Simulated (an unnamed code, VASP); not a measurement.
Sn: VASP beside the unnamed code

Contents of POSCAR:

```
Sn
1.0
    0.0000000000      3.2333428000      3.2333428000
    3.2333428000      0.0000000000      3.2333428000
    3.2333428000      3.2333428000      0.0000000000
Sn
2
Direct
    0.7500000000      0.7500000000      0.7500000000
    0.5000000000      0.5000000000      0.5000000000
```

The input INCAR.step1:

```
SYSTEM = Sn
PREC     = Accurate       ! precision mode
ENCUT    = 600            ! plane-wave cutoff, eV
ISMEAR   = -1             ! smearing method
SIGMA    = 0.05           ! smearing width, eV
LREAL    = .FALSE.        ! projectors in reciprocal space
LASPH    = .TRUE.         ! aspherical terms in the spheres
NELM     = 100            ! most SCF steps
GGA      = PE             ! functional
ALGO     = Normal         ! electronic algorithm
EDIFF    = 1E-4           ! SCF threshold, eV
LWAVE    = .TRUE.         ! write WAVECAR
LCHARG   = .FALSE.        ! write CHGCAR
```

INCAR.step2

```
SYSTEM = Sn
PREC     = Accurate       ! precision mode
ENCUT    = 600            ! plane-wave cutoff, eV
EDIFF    = 1E-7           ! SCF threshold, eV
ISMEAR   = -1             ! smearing method
SIGMA    = 0.05           ! smearing width, eV
LREAL    = .FALSE.        ! projectors in reciprocal space
LASPH    = .TRUE.         ! aspherical terms in the spheres
NELM     = 100            ! most SCF steps
ALGO     = Normal         ! electronic algorithm
ISIF     = 3              ! what is computed and relaxed
LWAVE    = .FALSE.        ! write WAVECAR
LCHARG   = .FALSE.        ! write CHGCAR
METAGGA  = R2SCAN         ! meta-GGA
LMIXTAU  = .TRUE.       
IBRION   = 2              ! ionic algorithm
NSW      = 60             ! ionic steps
EDIFFG   = -0.01          ! ionic threshold
ISTART   = 1
```

KPOINTS

```
Automatic mesh
0
G
  7 7 7
  0 0 0
```

File input.yaml:

```yaml
crystal:
  lattice:
    - [0.0, 3.2333428, 3.2333428]
    - [3.2333428, 0.0, 3.2333428]
    - [3.2333428, 3.2333428, 0.0]
  atoms:
    - { symbol: Sn, position: [0.75, 0.75, 0.75] }
    - { symbol: Sn, position: [0.5, 0.5, 0.5] }
hamiltonian:
  xc: r2scan
  pseudopotentials: { kind: paw }
kpoints:
  mp_grid: { grid: [7, 7, 7] }
scf:
  occupations: { method: fermi_dirac, width: 0.05 }
output:
  forces: true
  stress: true
  eigenvalues: true
relax:
  f_tol: 0.01
  max_steps: 40
  cell: { stress_tol: 0.05 }
```

Alike in both runs: task relaxation of cell and atoms; functional r2SCAN; k mesh 7 × 7 × 7; occupations fermi-dirac, width 0.05 eV; no spin polarisation.

```csv
,VASP,unnamed code
version,VASP 6.6.1,unnamed code
potentials or method,"VASP PAW PBE potentials, release 64 (Sn_d)",unnamed-code PAW
plane-wave cutoff (eV),600,500
valence electrons in the cell,28,28
```

VASP gave:

* gap on the k mesh at the Fermi level, each at its own relaxed structure (eV): none
* relaxed volume (Å³/atom): 35.40
* relaxed length of the cell vector where the two differ most in proportion (Å): 4.644

**Question.** Estimate the unnamed code's values.

**Answer.** gap on the k mesh at the Fermi level, each at its own relaxed structure (eV): none; relaxed volume (Å³/atom): 35.41; relaxed length of the cell vector where the two differ most in proportion (Å): 4.644.

VASP's potentials were made for PBE, not for r2SCAN. A gap of «none» marks a metal or a gap that the smearing closes.

Noted on the unnamed code's run: the plane-wave basis is chosen anew once the cell has moved, so the energies of steps on either side of that aren't comparable.

Cost of the runs:

- unnamed code: 10 s of wall time on 2 threads of an Arm Neoverse V2, started by `dft run input.yaml --threads 2 --pin off --max-ram 5632MiB --backend cpu --events-out ev --progress --plain --runs-dir out`.

Each run was timed once on a shared host, so it is rough. The unnamed code's time covers its whole relaxation, of 5 steps. The unnamed code was a development build.
